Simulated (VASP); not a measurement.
# TiC in VASP: a series of runs

The runs below take TiC through single point, with PBEsol.

Program: VASP 6.6.1. These are calculated values, not measurements. Logs are shortened: lines on timing, memory, paths and dates and some standing lists are left out, and cuts for length are marked.

**1. The cell of the first run**

Symmetry: I4/mmm, No. 139, tetragonal system. Conventional cell: a = 2.999 Å, b = 2.999 Å, c = 4.328 Å, α = 90.00°, β = 90.00°, γ = 90.00°. Ti (site symmetry 4/mmm) has 6 C at 2.12 to 2.16 Å within 2.8 Å. Within 2.8 Å of C (site symmetry 4/mmm) lie 6 Ti at 2.12 to 2.16 Å.

**2. Single point, PBEsol (equal xx and yy strain of -2 %)**

INCAR

```
SYSTEM = TiC
ALGO = Normal
EDIFF = 1E-6
ENCUT = 520
GGA = PS
ISIF = 2
ISMEAR = -1
LASPH = .True.
LCHARG = .False.
LREAL = .False.
LWAVE = .False.
NBANDS = 15
NELM = 100
PREC = Accurate
SIGMA = 0.03
```

KPOINTS

```
k-points
0
Gamma
  14 14 14
  0 0 0
```

POSCAR

```
TiC
1.0
    0.0000000000      2.1207200000      2.1640000000
    2.1207200000      0.0000000000      2.1640000000
    2.1207200000      2.1207200000      0.0000000000
Ti C
1 1
Direct
    0.0000000000      0.0000000000      0.0000000000
    0.5000000000      0.5000000000      0.5000000000
```

Potentials or basis: VASP PAW PBE potentials, release 64 (Ti_sv, C).

The run is started by

```sh
> cat potpaw_PBE.64/Ti_sv/POTCAR potpaw_PBE.64/C/POTCAR > POTCAR
> mpirun -np 1 vasp_std > vasp.out
```

OUTCAR:

```text
SYSTEM = TiC
   EDIFF = 1E-6
   ENCUT = 520
   GGA = PS
   ISIF = 2
   ISMEAR = -1
   LASPH = .True.
   LREAL = .False.
   NELM = 100
   PREC = Accurate

 ion  position               nearest neighbor table
   1  0.000  0.000  0.000-   2 2.12   2 2.12   2 2.12   2 2.12   2 2.16   2 2.16
   2  0.500  0.500  0.500-   1 2.12   1 2.12   1 2.12   1 2.12   1 2.16   1 2.16

  LATTYP: Found a body centered tetragonal cell.
 ALAT       =     2.9991509860
 C/A-ratio  =     1.4430750636

  Lattice vectors:

 A1 = (  -2.1207200000,   0.0000000000,   2.1640000000)
 A2 = (   2.1207200000,   0.0000000000,   2.1640000000)
 A3 = (   0.0000000000,   2.1207200000,  -2.1640000000)

Analysis of symmetry for initial positions (statically):
=====================================================================
 Subroutine PRICEL returns:
 Original cell was already a primitive cell.

 Routine SETGRP: Setting up the symmetry group for a
 body centered tetragonal supercell.

 Subroutine GETGRP returns: Found 16 space group operations
 (whereof 16 operations were pure point group operations)
 out of a pool of 16 trial point group operations.

The static configuration has the point symmetry D_4h.

Analysis of symmetry for dynamics (positions and initial velocities):
=====================================================================
 Subroutine PRICEL returns:
 Original cell was already a primitive cell.

 Routine SETGRP: Setting up the symmetry group for a
 body centered tetragonal supercell.

 Subroutine GETGRP returns: Found 16 space group operations
 (whereof 16 operations were pure point group operations)
 out of a pool of 16 trial point group operations.

The dynamic configuration has the point symmetry D_4h.

 Subroutine INISYM returns: Found 16 space group operations
 (whereof 16 operations are pure point group operations),
 and found     1 'primitive' translations

----------------------------------------------------------------------------------------

                                     Primitive cell

  volume of cell :      19.4650

  direct lattice vectors                    reciprocal lattice vectors
     0.000000000  2.120720000  2.164000000    -0.235768984  0.235768984  0.231053604
     2.120720000  0.000000000  2.164000000     0.235768984 -0.235768984  0.231053604
     2.120720000  2.120720000  0.000000000     0.235768984  0.235768984 -0.231053604

  length of vectors
     3.029909127  3.029909127  2.999150986     0.405659705  0.405659705  0.405659705

  position of ions in fractional coordinates (direct lattice)
     0.000000000  0.000000000  0.000000000
     0.500000000  0.500000000  0.500000000

  ion indices of the primitive-cell ions
   primitive index   ion index
                 1           1
                 2           2

----------------------------------------------------------------------------------------

 KPOINTS: k-points

Automatic generation of k-mesh.
 Grid dimensions read from file:
 generate k-points for:   14   14   14

 Generating k-lattice:

  Cartesian coordinates                     Fractional coordinates (reciprocal lattice)
    -0.016840642  0.016840642  0.016503829     0.071428571  0.000000000  0.000000000
     0.016840642 -0.016840642  0.016503829     0.000000000  0.071428571  0.000000000
     0.016840642  0.016840642 -0.016503829     0.000000000  0.000000000  0.071428571

  Length of vectors
     0.028975693  0.028975693  0.028975693

  Shift w.r.t. Gamma in fractional coordinates (k-lattice)
     0.000000000  0.000000000  0.000000000

 Subroutine IBZKPT returns following result:
 ===========================================

 Found    244 irreducible k-points:

 Following reciprocal coordinates:
            Coordinates               Weight
  0.000000  0.000000  0.000000      1.000000
  0.071429  0.000000  0.000000      8.000000
  0.142857  0.000000  0.000000      8.000000
  0.214286  0.000000  0.000000      8.000000
  0.285714 -0.000000  0.000000      8.000000
  0.357143  0.000000  0.000000      8.000000
[... 16 lines left out ...]
  0.214286  0.142857  0.000000      8.000000
  0.285714  0.142857  0.000000      8.000000
 [... further k-points ...]
   k-points           NKPTS =    244   k-points in BZ     NKDIM =    244   number of bands    NBANDS=     15
   number of dos      NEDOS =    301   number of ions     NIONS =      2
   total plane-waves  NPLWV =  13824
   dimension x,y,z NGX =    24 NGY =   24 NGZ =   24
   dimension x,y,z NGXF=    48 NGYF=   48 NGZF=   48
   ions per type =               1   1
   NGX,Y,Z   is equivalent  to a cutoff of  13.17, 13.17, 13.30 a.u.
   NGXF,Y,Z  is equivalent  to a cutoff of  26.34, 26.34, 26.61 a.u.
 SYSTEM =  TiC
   PREC   = accura    normal or accurate (medium, high low for compatibility)
   ISTART =      0    job   : 0-new  1-cont  2-samecut
   ICHARG =      2    charge: 1-file 2-atom 10-const
   ISPIN  =      1    spin polarized calculation?
   LNONCOLLINEAR =      F non collinear calculations
   LSORBIT =      F    spin-orbit coupling
   LASPH  =      T    aspherical Exc in radial PAW
   ENCUT  =  520.0 eV  38.22 Ry    6.18 a.u.   5.63  5.63  5.58*2*pi/ulx,y,z
   NELM   =    100;   NELMIN=  2; NELMDL= -5     # of ELM steps
   EDIFF  = 0.1E-05   stopping-criterion for ELM
   LREAL  =      F    real-space projection
   EDIFFG = 0.1E-04   stopping-criterion for IOM
   NSW    =      0    number of steps for IOM
   IBRION =     -1    ionic relax: 0-MD 1-quasi-New 2-CG
   NFREE  =      0    steps in history (QN), initial steepest desc. (CG)
   ISIF   =      2    stress and relaxation
   ISYM   =      2    0-nonsym 1-usesym 2-fastsym
   POTIM  = 0.5000    time-step for ionic-motion
   TEBEG  =    0.0;   TEEND  =   0.0 temperature during run
   PSTRESS=    0.0 pullay stress
   NELECT =      16.0000    total number of electrons
   NUPDOWN=      -1.0000    fix difference up-down
   EMIN   =  10.00;   EMAX   =-10.00  energy-range for DOS
   EFERMI =   0.00;   METHOD = LEGACY
   ISMEAR =    -1;   SIGMA  =   0.03  broadening in eV -4-tet -1-fermi 0-gaus
   EFERMI_NEDOS =   21; number of points for ismear=-14 and -15
   IALGO  =     38    algorithm
   IMIX   =      4    mixing-type and parameters
     AMIX     =   0.40;   BMIX     =  1.00
     AMIX_MAG =   1.60;   BMIX_MAG =  1.00
  volume/ion in A,a.u.               =       9.73        65.68
  Fermi-wavevector in a.u.,A,eV,Ry     =   1.533546  2.897982 31.997689  2.351764
  Thomas-Fermi vector in A             =   2.640598
   LORBIT       =      0    0 simple, 1 ext, 2 COOP (PROOUT), +10 PAW based schemes
   GGA     = PS    functional components
   LHFCALC =     F    Hartree Fock is set to
   AEXX    =    0.0000 exact exchange contribution
   IVDW    =     0    specifies the selected vdW correction
   LEPSILON=     F    determine dielectric tensor
   LRPA    =     F    only Hartree local field effects (RPA)
 non-spin polarized calculation
  energy-cutoff  :      520.00
  volume of cell :       19.46
 maximum number of plane-waves:       540
   NGX = 11   NGY = 11   NGZ = 11

 number of electron      16.0000003 magnetization

 Free energy of the ion-electron system (eV)
  ---------------------------------------------------
  ext. energy  EPLUGINS =         0.00000000
  ---------------------------------------------------
  free energy    TOTEN  =       -19.78979337 eV

  energy without entropy =      -19.78888399  energy(sigma->0) =      -19.78933868

 E-fermi :   9.8081     XC(G=0): -13.0825

 val. band max:        9.7893514296   @ k =   0.5000   0.0000   0.5000
 cond. band min:       9.8097423425   @ k =   0.1429   0.1429   0.0000
 fundamental gap:      0.0203909129
 Fermi energy:         9.8081150635

 k-point     1 :       0.0000    0.0000    0.0000
  band No.  band energies     occupation
      1     -46.3919      2.00000
      2     -22.5113      2.00000
      3     -22.4857      2.00000
      4     -22.4857      2.00000
      5      -2.7541      2.00000
      6      10.3833      0.00000
      7      10.5447      0.00000
      8      10.5447      0.00000
      9      11.5136      0.00000
     10      11.5404      0.00000
     11      11.6018      0.00000
     12      11.6018      0.00000
     13      11.7098      0.00000
     14      20.9412      0.00000
     15      23.9132      0.00000

 k-point     2 :       0.0714    0.0000    0.0000
  band No.  band energies     occupation
      1     -46.3875      2.00000
      2     -22.5303      2.00000
      3     -22.5008      2.00000
      4     -22.4881      2.00000
      5      -2.6312      2.00000
      6       9.9161      0.05323
      7      10.1425      0.00003
      8      10.2619      0.00000
      9      10.8260      0.00000
     10      10.8832      0.00000
     11      11.8742      0.00000
     12      12.7418      0.00000
     13      12.8907      0.00000
     14      21.1415      0.00000
     15      23.9929      0.00000

 k-point     3 :       0.1429    0.0000    0.0000
  band No.  band energies     occupation
      1     -46.3749      2.00000
      2     -22.6113      2.00000
      3     -22.5143      2.00000
      4     -22.4946      2.00000
      5      -2.2730      2.00000
      6       8.8410      2.00000
      7       9.2240      2.00000
      8       9.3168      2.00000
      9      10.9959      0.00000
     10      11.0452      0.00000
     11      12.2624      0.00000
     12      14.0126      0.00000
     13      14.1913      0.00000
     14      21.5754      0.00000
     15      24.0934      0.00000
[... 343 lines left out ...]
 k-point    23 :       0.2143    0.1429    0.0000
  band No.  band energies     occupation
      1     -46.3570      2.00000
      2     -22.6879      2.00000
      3     -22.5377      2.00000
      4     -22.5376      2.00000
      5      -1.8029      2.00000
      6       7.2820      2.00000
      7       8.9831      2.00000
      8       9.4077      2.00000
      9      10.2197      0.00000
     10      11.9403      0.00000
     11      13.1148      0.00000
     12      13.5881      0.00000
     13      15.6264      0.00000
     14      22.3912      0.00000
     15      24.4449      0.00000

 k-point    24 :       0.2857    0.1429    0.0000
  band No.  band energies     occupation
      1     -46.3396      2.00000
      2     -22.7900      2.00000
      3     -22.5574      2.00000
      4     -22.5521      2.00000
      5      -1.2665      2.00000
      6       6.5342      2.00000
      7       8.1138      2.00000
      8       8.7422      2.00000
      9      10.6774      0.00000
     10      12.2343      0.00000
     11      13.3302      0.00000
     12      14.5927      0.00000
     13      16.5165      0.00000
     14      22.3581      0.00000
     15      24.5562      0.00000

 [... further k-points ...]

------------------------ aborting loop because EDIFF is reached ----------------------------------------

  FORCE on cell =-STRESS in cart. coord.  units (eV):
  Direction    XX          YY          ZZ          XY          YZ          ZX
  --------------------------------------------------------------------------------------
  -------------------------------------------------------------------------------------
  Total        0.9522053      0.9522053     -0.1460423      0.0000000      0.0000000      0.0000000
  in kB       78.3767506     78.3767506    -12.0208526      0.0000000      0.0000000      0.0000000
  external PRESSURE =      48.2442162 kB  Pullay stress =       0.0000000 kB

 VOLUME and BASIS-vectors are now :
 -----------------------------------------------------------------------------
  energy-cutoff  :      520.00
  volume of cell :       19.46
      direct lattice vectors                 reciprocal lattice vectors
     0.000000000  2.120720000  2.164000000    -0.235768984  0.235768984  0.231053604
     2.120720000  0.000000000  2.164000000     0.235768984 -0.235768984  0.231053604
     2.120720000  2.120720000  0.000000000     0.235768984  0.235768984 -0.231053604

 POSITION                                       TOTAL-FORCE (eV/Angst)
 -----------------------------------------------------------------------------------
      0.00000      0.00000      0.00000         0.000000     -0.000000      0.000000
      2.12072      2.12072      2.16400        -0.000000      0.000000      0.000000
 -----------------------------------------------------------------------------------
    total drift:                                0.000000     -0.000000     -0.000000

  FREE ENERGIE OF THE ION-ELECTRON SYSTEM (eV)
  ---------------------------------------------------
  free  energy   TOTEN  =       -19.7897933650 eV

  energy  without entropy=      -19.7888839881  energy(sigma->0) =      -19.78933868
```

Wall time 55 s (1 thread of Intel Xeon Platinum 8259CL at 2.50GHz (Skylake/Cascade Lake), shared host); peak memory 0.19 GiB.

What came out:

```yaml
Free_energy: -19.7898 eV
Pressure: 4.8 GPa
Band_gap_on_the_k_mesh: zero (bands 8 and 9 overlap by 1.20 eV)
```

Stress tensor (GPa, compression positive):
```
 7.84  0.00  0.00
 0.00  7.84  0.00
 0.00  0.00 -1.20
```

Levels at points of the mesh, in eV from the Fermi level:
```csv
k point,band 4,band 5,band 6,band 7,band 8,band 9,band 10,band 11,band 12,band 13
"(0.00, 0.00, 0.00)",-32.29,-12.56,0.58,0.74,0.74,1.71,1.73,1.79,1.79,1.90
"(0.50, 0.00, 0.00)",-32.34,-8.82,-6.07,-3.06,-3.02,3.05,3.14,4.37,8.40,8.48
"(0.50, 0.50, 0.00)",-32.48,-10.25,-3.61,-1.78,0.12,0.12,2.90,3.73,3.73,6.15
"(0.50, 0.00, 0.50)",-32.51,-10.22,-3.38,-1.81,-0.04,-0.02,2.90,3.68,3.82,6.35
```

Caveat: the cell differs from its parent crystal (equal xx and yy strain of -2 %); the stress differs along the axes, from -1 to 8 GPa; the PAW data sets were made with another functional, which shifts forces and pressure a little.

**3. Single point, PBEsol (equal xx and yy strain of +2 %)**

INCAR

```
  PREC = Accurate
  ENCUT = 520
  EDIFF = 1E-6
  ISMEAR = -1
  SIGMA = 0.03
  LREAL = F
  LASPH = T
  NELM = 80
  ALGO = Normal
  ISIF = 2
  LWAVE = F
  LCHARG = T
  GGA = PS
  LELF = T
  LVHAR = T
  NBANDS = 15
```

KPOINTS

```
regular mesh
0
Gamma
  14 14 14
```

POSCAR

```
TiC
1.0
    0.0000000000      2.2072800000      2.1640000000
    2.2072800000      0.0000000000      2.1640000000
    2.2072800000      2.2072800000      0.0000000000
Ti C
1 1
Direct
    0.0000000000      0.0000000000      0.0000000000
    0.5000000000      0.5000000000      0.5000000000
```

Potentials or basis: VASP PAW PBE potentials, release 64 (Ti_sv, C).

The run is started by

```sh
> cat potpaw_PBE.64/Ti_sv/POTCAR potpaw_PBE.64/C/POTCAR > POTCAR
> mpirun -np 1 vasp_std > vasp.out
```

Run time: 61 s. Hardware: 1 thread of Intel Xeon Platinum 8259CL at 2.50GHz (Skylake/Cascade Lake), shared host; peak memory 0.2 GiB.

Results (log left out):

- Free energy: -19.7353 eV
- Pressure: -14.6 GPa
- Band gap on the k mesh: zero (bands 8 and 9 overlap by 1.27 eV)

Stress tensor (GPa, compression positive):
```
-16.75   0.00   0.00
  0.00 -16.75   0.00
  0.00   0.00 -10.32
```

Levels at points of the mesh, in eV from the Fermi level:
```csv
k point,band 5,band 6,band 7,band 8,band 9,band 10,band 11,band 12
"(0.00, 0.00, 0.00)",-12.18,0.62,0.62,0.75,1.59,1.65,1.65,1.71
"(0.50, 0.00, 0.00)",-8.83,-5.69,-2.79,-2.76,2.74,2.83,3.92,7.73
"(0.50, 0.50, 0.00)",-9.88,-3.26,-1.57,-0.13,-0.13,2.62,3.36,3.36
"(0.50, 0.00, 0.50)",-9.92,-3.46,-1.54,0.01,0.01,2.60,3.29,3.41
```

Caveat: the cell differs from its parent crystal (equal xx and yy strain of +2 %); the stress differs along the axes, from -17 to -10 GPa; the PAW data sets were made with another functional, which shifts forces and pressure a little.

**4. Single point, PBEsol (equal xy, yz and zx shear strains of -1 %)**

INCAR

```
SYSTEM = TiC
ALGO = Normal
EDIFF = 1E-6
ENCUT = 520
GGA = PS
ISIF = 2
ISMEAR = -1
LASPH = .True.
LCHARG = .True.
LELF = .True.
LREAL = .False.
LVHAR = .True.
LWAVE = .False.
NBANDS = 15
NELM = 60
PREC = Accurate
SIGMA = 0.03
```

KPOINTS

```
k-points
0
Gamma
  14 14 14
  0 0 0
```

POSCAR

```
TiC
1.0
   -0.0216400000      2.1531800000      2.1531800000
    2.1531800000     -0.0216400000      2.1531800000
    2.1531800000      2.1531800000     -0.0216400000
Ti C
1 1
Direct
    0.0000000000      0.0000000000      0.0000000000
    0.5000000000      0.5000000000      0.5000000000
```

The run is started by

```sh
> cat potpaw_PBE.64/Ti_sv/POTCAR potpaw_PBE.64/C/POTCAR > POTCAR
> mpirun -np 1 vasp_std > vasp.out
```

It took 65 s on 1 thread of Intel Xeon Platinum 8259CL at 2.50GHz (Skylake/Cascade Lake), shared host; peak memory 0.21 GiB.

Results (log left out):

```
Free energy            : -19.7907 eV
Pressure               : -5.9 GPa
Band gap on the k mesh : zero (bands 8 and 9 overlap by 1.11 eV)
```

Stress tensor (GPa, compression positive):
```
-5.90  1.67  1.67
 1.67 -5.90  1.67
 1.67  1.67 -5.90
```

Levels at points of the mesh, in eV from the Fermi level:
```
           k point  band 6  band 7  band 8  band 9  band 10  band 11
(0.00, 0.00, 0.00)    0.63    0.63    0.77    1.68     1.68     1.75
(0.50, 0.00, 0.00)   -5.88   -2.93   -2.79    2.88     2.97     4.12
(0.50, 0.50, 0.00)   -3.43   -1.67   -0.08    0.06     2.75     3.54
(0.50, 0.50, 0.50)   -5.87   -2.98   -2.98    2.98     2.98     4.20
```

Caveat: the cell differs from its parent crystal (equal xy, yz and zx shear strains of -1 %); the cell stands under tension; the PAW data sets were made with another functional, which shifts forces and pressure a little.

**5. Single point, PBEsol (equal xy, yz and zx shear strains of +1 %)**

INCAR

```
SYSTEM = TiC
PREC = Accurate
ENCUT = 520
EDIFF = 1E-6
ISMEAR = -1
SIGMA = 0.03
LREAL = .False.
LASPH = .True.
NELM = 80
ALGO = Normal
ISIF = 2
LWAVE = .False.
LCHARG = .False.
GGA = PS
NBANDS = 15
```

KPOINTS

```
Automatic mesh
0
Gamma
  14 14 14
  0 0 0
```

POSCAR

```
TiC
1.0
    0.0216400000      2.1748200000      2.1748200000
    2.1748200000      0.0216400000      2.1748200000
    2.1748200000      2.1748200000      0.0216400000
Ti C
1 1
Direct
    0.0000000000      0.0000000000      0.0000000000
    0.5000000000      0.5000000000      0.5000000000
```

The run is started by

```sh
> cat potpaw_PBE.64/Ti_sv/POTCAR potpaw_PBE.64/C/POTCAR > POTCAR
> mpirun -np 1 vasp_std > vasp.out
```

It took 64 s on 1 thread of Intel Xeon Platinum 8259CL at 2.50GHz (Skylake/Cascade Lake), shared host; peak memory 0.21 GiB.

Results (log left out):

| Item | Value |
| --- | --- |
| Free energy | -19.7907 eV |
| Pressure | -5.9 GPa |
| Band gap on the k mesh | zero (bands 8 and 9 overlap by 1.06 eV) |

Stress tensor (GPa, compression positive):
```
-5.90 -1.70 -1.70
-1.70 -5.90 -1.70
-1.70 -1.70 -5.90
```

Levels at points of the mesh, in eV from the Fermi level:
| k point | band 4 | band 5 | band 6 | band 7 | band 8 | band 9 | band 10 | band 11 | band 12 | band 13 |
| --- | --- | --- | --- | --- | --- | --- | --- | --- | --- | --- |
| (0.00, 0.00, 0.00) | -32.43 | -12.37 | 0.58 | 0.72 | 0.72 | 1.63 | 1.74 | 1.74 | 1.76 | 1.76 |
| (0.50, 0.00, 0.00) | -32.49 | -8.81 | -5.87 | -2.99 | -2.85 | 2.89 | 3.00 | 4.16 | 8.14 | 8.23 |
| (0.50, 0.50, 0.00) | -32.60 | -10.06 | -3.43 | -1.67 | -0.08 | 0.06 | 2.75 | 3.55 | 3.55 | 5.89 |
| (0.50, 0.50, 0.50) | -32.48 | -8.91 | -5.88 | -2.80 | -2.80 | 2.90 | 2.90 | 4.07 | 8.20 | 8.20 |

Caveat: the cell differs from its parent crystal (equal xy, yz and zx shear strains of +1 %); the cell stands under tension; the PAW data sets were made with another functional, which shifts forces and pressure a little.

**6. The runs side by side**

| cell | gap on the mesh (eV) | pressure (GPa) |
| --- | --- | --- |
| a = 3.030, b = 3.030, c = 2.999 Å, angles 60.3, 60.3, 59.3°, 2 atoms | none | 4.8 |
| a = 3.091, b = 3.091, c = 3.122 Å, angles 59.7, 59.7, 60.7°, 2 atoms | none | -14.6 |
| a = 3.045 Å, angles 60.7°, 2 atoms | none | -5.9 |
| a = 3.076 Å, angles 59.3°, 2 atoms | none | -5.9 |

Alike in all rows: task single point; level PBEsol; potentials or basis VASP PAW PBE potentials, release 64 (Ti_sv, C); no spin polarisation; k mesh 14 × 14 × 14; cutoff (eV) 520; smearing fermi-dirac 0.03 eV.

Caveats: the PAW data sets were made with another functional, which shifts forces and pressure a little; the cell stands under tension (at least some runs); the stress differs along the axes, from -1 to 8 GPa (at least some runs); the stress differs along the axes, from -17 to -10 GPa (at least some runs).

Absolute energies hang on the potentials; compare differences alone.

The gap in the log of VASP goes by the Fermi energy; the results here count the filled bands.